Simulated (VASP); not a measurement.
# NbC (Niobocarbide) (Fm-3m) in VASP: a series of runs

NbC (Niobocarbide) is run at these levels: LDA, PBE; tasks: single point.

Program: VASP 6.6.1. These are calculated values, not measurements. Logs are shortened: lines on timing, memory, paths and dates and some standing lists are left out, and cuts for length are marked.

## 1. The cell of the first run

The structure is cubic, space group Fm-3m (No. 225). The conventional cell has a = 4.499 Å, b = 4.499 Å, c = 4.499 Å, α = 90.00°, β = 90.00°, γ = 90.00°. Nb (site symmetry m-3m) has 6 C at 2.25 Å within 3.0 Å. C (site symmetry m-3m) has 6 Nb at 2.25 Å within 3.0 Å.

## 2. Single point, LDA

The input, INCAR:

```
PREC = Accurate
ENCUT = 600
EDIFF = 1E-6
ISMEAR = -1
SIGMA = 0.05
LREAL = F
LASPH = T
NELM = 120
ALGO = Normal
ISIF = 2
LWAVE = F
LCHARG = T
GGA = CA
LELF = T
LVHAR = T
NBANDS = 16
GGA_COMPAT = F
```

The input, KPOINTS:

```
Automatic mesh
0
Gamma
  10 10 10
```

The input, POSCAR:

```
NbC
1.0
    0.0000000000      2.2493487756      2.2493487756
    2.2493487756      0.0000000000      2.2493487756
    2.2493487756      2.2493487756      0.0000000000
Nb C
1 1
Direct
    0.0000000000      0.0000000000      0.0000000000
    0.5000000000      0.5000000000      0.5000000000
```

Potentials or basis: VASP PAW LDA potentials, release 64 (Nb_sv, C).

The run is started by

```sh
$ cat potpaw_LDA.64/Nb_sv/POTCAR potpaw_LDA.64/C/POTCAR > POTCAR
$ mpirun -np 1 vasp_std > vasp.out
```

OUTCAR:

```text
PREC = Accurate
   ENCUT = 600
   EDIFF = 1E-6
   ISMEAR = -1
   LREAL = F
   LASPH = T
   NELM = 120
   ISIF = 2
   GGA = CA

 ion  position               nearest neighbor table
   1  0.000  0.000  0.000-   2 2.25   2 2.25   2 2.25   2 2.25   2 2.25   2 2.25
   2  0.500  0.500  0.500-   1 2.25   1 2.25   1 2.25   1 2.25   1 2.25   1 2.25

  LATTYP: Found a face centered cubic cell.
 ALAT       =     4.4986975512

  Lattice vectors:

 A1 = (   0.0000000000,   2.2493487756,   2.2493487756)
 A2 = (   2.2493487756,   0.0000000000,   2.2493487756)
 A3 = (   2.2493487756,   2.2493487756,   0.0000000000)

Analysis of symmetry for initial positions (statically):
=====================================================================
 Subroutine PRICEL returns:
 Original cell was already a primitive cell.

 Routine SETGRP: Setting up the symmetry group for a
 face centered cubic supercell.

 Subroutine GETGRP returns: Found 48 space group operations
 (whereof 48 operations were pure point group operations)
 out of a pool of 48 trial point group operations.

The static configuration has the point symmetry O_h .

Analysis of symmetry for dynamics (positions and initial velocities):
=====================================================================
 Subroutine PRICEL returns:
 Original cell was already a primitive cell.

 Routine SETGRP: Setting up the symmetry group for a
 face centered cubic supercell.

 Subroutine GETGRP returns: Found 48 space group operations
 (whereof 48 operations were pure point group operations)
 out of a pool of 48 trial point group operations.

The dynamic configuration has the point symmetry O_h .

 Subroutine INISYM returns: Found 48 space group operations
 (whereof 48 operations are pure point group operations),
 and found     1 'primitive' translations

----------------------------------------------------------------------------------------

                                     Primitive cell

  volume of cell :      22.7615

  direct lattice vectors                    reciprocal lattice vectors
     0.000000000  2.249348776  2.249348776    -0.222286559  0.222286559  0.222286559
     2.249348776  0.000000000  2.249348776     0.222286559 -0.222286559  0.222286559
     2.249348776  2.249348776  0.000000000     0.222286559  0.222286559 -0.222286559

  length of vectors
     3.181059545  3.181059545  3.181059545     0.385011615  0.385011615  0.385011615

  position of ions in fractional coordinates (direct lattice)
     0.000000000  0.000000000  0.000000000
     0.500000000  0.500000000  0.500000000

  ion indices of the primitive-cell ions
   primitive index   ion index
                 1           1
                 2           2

----------------------------------------------------------------------------------------

 KPOINTS: Automatic mesh

Automatic generation of k-mesh.
 Grid dimensions read from file:
 generate k-points for:   10   10   10

 Generating k-lattice:

  Cartesian coordinates                     Fractional coordinates (reciprocal lattice)
    -0.022228656  0.022228656  0.022228656     0.100000000  0.000000000  0.000000000
     0.022228656 -0.022228656  0.022228656     0.000000000  0.100000000  0.000000000
     0.022228656  0.022228656 -0.022228656     0.000000000  0.000000000  0.100000000

  Length of vectors
     0.038501161  0.038501161  0.038501161

  Shift w.r.t. Gamma in fractional coordinates (k-lattice)
     0.000000000  0.000000000  0.000000000

 Subroutine IBZKPT returns following result:
 ===========================================

 Found     47 irreducible k-points:

 Following reciprocal coordinates:
            Coordinates               Weight
  0.000000  0.000000  0.000000      1.000000
  0.100000  0.000000  0.000000      8.000000
  0.200000  0.000000  0.000000      8.000000
  0.300000  0.000000  0.000000      8.000000
  0.400000  0.000000  0.000000      8.000000
  0.500000  0.000000  0.000000      4.000000
[... 16 lines left out ...]
  0.300000  0.300000  0.000000      6.000000
  0.400000  0.300000  0.000000     24.000000
 [... further k-points ...]
   k-points           NKPTS =     47   k-points in BZ     NKDIM =     47   number of bands    NBANDS=     16
   number of dos      NEDOS =    301   number of ions     NIONS =      2
   total plane-waves  NPLWV =  21952
   dimension x,y,z NGX =    28 NGY =   28 NGZ =   28
   dimension x,y,z NGXF=    56 NGYF=   56 NGZF=   56
   ions per type =               1   1
   NGX,Y,Z   is equivalent  to a cutoff of  14.63, 14.63, 14.63 a.u.
   NGXF,Y,Z  is equivalent  to a cutoff of  29.27, 29.27, 29.27 a.u.
 SYSTEM =  unknown system
   PREC   = accura    normal or accurate (medium, high low for compatibility)
   ISTART =      0    job   : 0-new  1-cont  2-samecut
   ICHARG =      2    charge: 1-file 2-atom 10-const
   ISPIN  =      1    spin polarized calculation?
   LNONCOLLINEAR =      F non collinear calculations
   LSORBIT =      F    spin-orbit coupling
   LASPH  =      T    aspherical Exc in radial PAW
   ENCUT  =  600.0 eV  44.10 Ry    6.64 a.u.   6.35  6.35  6.35*2*pi/ulx,y,z
   NELM   =    120;   NELMIN=  2; NELMDL= -5     # of ELM steps
   EDIFF  = 0.1E-05   stopping-criterion for ELM
   LREAL  =      F    real-space projection
   EDIFFG = 0.1E-04   stopping-criterion for IOM
   NSW    =      0    number of steps for IOM
   IBRION =     -1    ionic relax: 0-MD 1-quasi-New 2-CG
   NFREE  =      0    steps in history (QN), initial steepest desc. (CG)
   ISIF   =      2    stress and relaxation
   ISYM   =      2    0-nonsym 1-usesym 2-fastsym
   POTIM  = 0.5000    time-step for ionic-motion
   TEBEG  =    0.0;   TEEND  =   0.0 temperature during run
   PSTRESS=    0.0 pullay stress
   NELECT =      17.0000    total number of electrons
   NUPDOWN=      -1.0000    fix difference up-down
   EMIN   =  10.00;   EMAX   =-10.00  energy-range for DOS
   EFERMI =   0.00;   METHOD = LEGACY
   ISMEAR =    -1;   SIGMA  =   0.05  broadening in eV -4-tet -1-fermi 0-gaus
   EFERMI_NEDOS =   21; number of points for ismear=-14 and -15
   IALGO  =     38    algorithm
   IMIX   =      4    mixing-type and parameters
     AMIX     =   0.40;   BMIX     =  1.00
     AMIX_MAG =   1.60;   BMIX_MAG =  1.00
  volume/ion in A,a.u.               =      11.38        76.80
  Fermi-wavevector in a.u.,A,eV,Ry     =   1.485335  2.806876 30.017436  2.206219
  Thomas-Fermi vector in A             =   2.598759
   LORBIT       =      0    0 simple, 1 ext, 2 COOP (PROOUT), +10 PAW based schemes
   GGA     = CA    functional components
   LHFCALC =     F    Hartree Fock is set to
   AEXX    =    0.0000 exact exchange contribution
   IVDW    =     0    specifies the selected vdW correction
   LEPSILON=     F    determine dielectric tensor
   LRPA    =     F    only Hartree local field effects (RPA)
 non-spin polarized calculation
  energy-cutoff  :      600.00
  volume of cell :       22.76
 maximum number of plane-waves:       769
 NGX is ok and might be reduce to    28
   NGX = 13   NGY = 13   NGZ = 13

 number of electron      17.0000000 magnetization

 Free energy of the ion-electron system (eV)
  ---------------------------------------------------
  ext. energy  EPLUGINS =         0.00000000
  ---------------------------------------------------
  free energy    TOTEN  =       -22.60738460 eV

  energy without entropy =      -22.60437582  energy(sigma->0) =      -22.60588021

 E-fermi :  12.0657     XC(G=0): -13.1897

 val. band max:       11.9603384323   @ k =  -0.4000   0.4000   0.1000
 cond. band min:      12.2082489493   @ k =  -0.2000   0.2000   0.0000
 fundamental gap:      0.2479105170
 Fermi energy:        12.0657189429

 k-point     1 :       0.0000    0.0000    0.0000
  band No.  band energies     occupation
      1     -43.3244      2.00000
      2     -19.2133      2.00000
      3     -19.2133      2.00000
      4     -19.2133      2.00000
      5      -1.0458      2.00000
      6      10.8302      2.00000
[... 8 lines left out ...]
     15      22.1335      0.00000
     16      34.1431      0.00000

 k-point     2 :       0.1000    0.0000    0.0000
  band No.  band energies     occupation
      1     -43.3149      2.00000
      2     -19.2939      2.00000
      3     -19.2210      2.00000
      4     -19.2210      2.00000
      5      -0.7992      2.00000
      6       9.8941      2.00000
[... 8 lines left out ...]
     15      22.7138      0.00000
     16      32.3541      0.00000

 k-point     3 :       0.2000    0.0000    0.0000
  band No.  band energies     occupation
      1     -43.2899      2.00000
      2     -19.5001      2.00000
      3     -19.2409      2.00000
      4     -19.2409      2.00000
      5      -0.1137      2.00000
      6       8.3538      2.00000
[... 8 lines left out ...]
     15      24.0065      0.00000
     16      30.2743      0.00000

 k-point     4 :       0.3000    0.0000    0.0000
  band No.  band energies     occupation
      1     -43.2588      2.00000
      2     -19.7460      2.00000
      3     -19.2653      2.00000
      4     -19.2653      2.00000
      5       0.8698      2.00000
      6       6.7988      2.00000
[... 8 lines left out ...]
     15      25.1443      0.00000
     16      27.7155      0.00000

 k-point     5 :       0.4000    0.0000    0.0000
  band No.  band energies     occupation
      1     -43.2335      2.00000
      2     -19.9384      2.00000
      3     -19.2849      2.00000
      4     -19.2849      2.00000
      5       1.9447      2.00000
      6       5.4317      2.00000
[... 8 lines left out ...]
     15      25.4702      0.00000
     16      25.4702      0.00000

 k-point     6 :       0.5000    0.0000    0.0000
  band No.  band energies     occupation
      1     -43.2238      2.00000
      2     -20.0104      2.00000
      3     -19.2924      2.00000
      4     -19.2924      2.00000
      5       2.5866      2.00000
      6       4.7040      2.00000
[... 8 lines left out ...]
     15      24.5149      0.00000
     16      24.5149      0.00000

 k-point     7 :       0.1000    0.1000    0.0000
  band No.  band energies     occupation
      1     -43.3118      2.00000
      2     -19.2882      2.00000
      3     -19.2397      2.00000
      4     -19.2397      2.00000
      5      -0.7269      2.00000
      6       9.4402      2.00000
[... 8 lines left out ...]
     15      22.9136      0.00000
     16      32.0720      0.00000

 k-point     8 :       0.2000    0.1000    0.0000
  band No.  band energies     occupation
      1     -43.2919      2.00000
      2     -19.4410      2.00000
      3     -19.2685      2.00000
      4     -19.2532      2.00000
      5      -0.2197      2.00000
      6       8.1702      2.00000
[... 8 lines left out ...]
     15      24.0046      0.00000
     16      29.9282      0.00000

 k-point     9 :       0.3000    0.1000    0.0000
  band No.  band energies     occupation
      1     -43.2628      2.00000
      2     -19.6665      2.00000
      3     -19.2964      2.00000
      4     -19.2773      2.00000
      5       0.6026      2.00000
      6       6.9773      2.00000
[... 8 lines left out ...]
     15      25.0258      0.00000
     16      27.9176      0.00000
[... 172 lines left out ...]
 k-point    19 :       0.5000    0.2000    0.0000
  band No.  band energies     occupation
      1     -43.2123      2.00000
      2     -19.8935      2.00000
      3     -19.4517      2.00000
      4     -19.3603      2.00000
      5       1.6198      2.00000
      6       5.9199      2.00000
[... 8 lines left out ...]
     15      24.8636      0.00000
     16      26.2723      0.00000

 k-point    20 :      -0.4000    0.2000    0.0000
  band No.  band energies     occupation
      1     -43.2103      2.00000
      2     -19.8984      2.00000
      3     -19.4939      2.00000
      4     -19.3331      2.00000
      5       1.8793      2.00000
      6       5.6183      2.00000
[... 8 lines left out ...]
     15      24.8310      0.00000
     16      25.9721      0.00000

 k-point    21 :      -0.3000    0.2000    0.0000
  band No.  band energies     occupation
      1     -43.2240      2.00000
      2     -19.8180      2.00000
      3     -19.4911      2.00000
      4     -19.2935      2.00000
      5       1.6415      2.00000
      6       5.8442      2.00000
[... 8 lines left out ...]
     15      24.6443      0.00000
     16      26.1904      0.00000

 k-point    22 :      -0.2000    0.2000    0.0000
  band No.  band energies     occupation
      1     -43.2480      2.00000
      2     -19.7010      2.00000
      3     -19.4232      2.00000
      4     -19.2565      2.00000
      5       1.0096      2.00000
      6       6.6018      2.00000
[... 8 lines left out ...]
     15      24.8363      0.00000
     16      26.4087      0.00000

 k-point    23 :       0.3000    0.3000    0.0000
  band No.  band energies     occupation
      1     -43.2371      2.00000
      2     -19.6907      2.00000
      3     -19.3927      2.00000
      4     -19.3927      2.00000
      5       0.5397      2.00000
      6       6.8183      2.00000
[... 8 lines left out ...]
     15      26.1172      0.00000
     16      27.2341      0.00000

 k-point    24 :       0.4000    0.3000    0.0000
  band No.  band energies     occupation
      1     -43.2170      2.00000
      2     -19.7907      2.00000
      3     -19.4457      2.00000
      4     -19.4213      2.00000
      5       0.6894      2.00000
      6       7.0172      2.00000
[... 8 lines left out ...]
     15      24.5388      0.00000
     16      27.3479      0.00000

 [... further k-points ...]
[... 5 lines left out ...]
  --------------------------------------------------------------------------------------
  -------------------------------------------------------------------------------------
  Total       -2.0819148     -2.0819148     -2.0819148      0.0000000      0.0000000      0.0000000
  in kB     -146.5457227   -146.5457227   -146.5457227      0.0000000      0.0000000      0.0000000
  external PRESSURE =    -146.5457227 kB  Pullay stress =       0.0000000 kB

 VOLUME and BASIS-vectors are now :
 -----------------------------------------------------------------------------
  energy-cutoff  :      600.00
  volume of cell :       22.76
      direct lattice vectors                 reciprocal lattice vectors
     0.000000000  2.249348776  2.249348776    -0.222286559  0.222286559  0.222286559
     2.249348776  0.000000000  2.249348776     0.222286559 -0.222286559  0.222286559
     2.249348776  2.249348776  0.000000000     0.222286559  0.222286559 -0.222286559

 POSITION                                       TOTAL-FORCE (eV/Angst)
 -----------------------------------------------------------------------------------
      0.00000      0.00000      0.00000         0.000000      0.000000     -0.000000
      2.24935      2.24935      2.24935        -0.000000      0.000000      0.000000
 -----------------------------------------------------------------------------------
    total drift:                               -0.000000      0.000000      0.000000

  FREE ENERGIE OF THE ION-ELECTRON SYSTEM (eV)
  ---------------------------------------------------
  free  energy   TOTEN  =       -22.6073845991 eV

  energy  without entropy=      -22.6043758209  energy(sigma->0) =      -22.60588021
```

Wall time 24 s (1 thread of Intel Xeon 6975P-C, shared host); peak memory 0.15 GiB.

Results:

- Free energy: -22.6074 eV
- Pressure: -14.7 GPa

Levels at points of the mesh, in eV from the Fermi level:
```
           k point  band 6  band 7  band 8  band 9  band 10  band 11  band 12  band 13
(0.00, 0.00, 0.00)   -1.24   -1.24   -1.24   -0.12    -0.12    -0.12     0.40     0.40
(0.50, 0.00, 0.00)   -7.36   -4.94   -4.94    2.12     2.12     3.51     5.85     8.77
(0.50, 0.50, 0.00)   -4.02   -3.73   -1.21   -1.21     1.99     3.19     3.19     6.39
```

(Continued in part 2 of 2.)
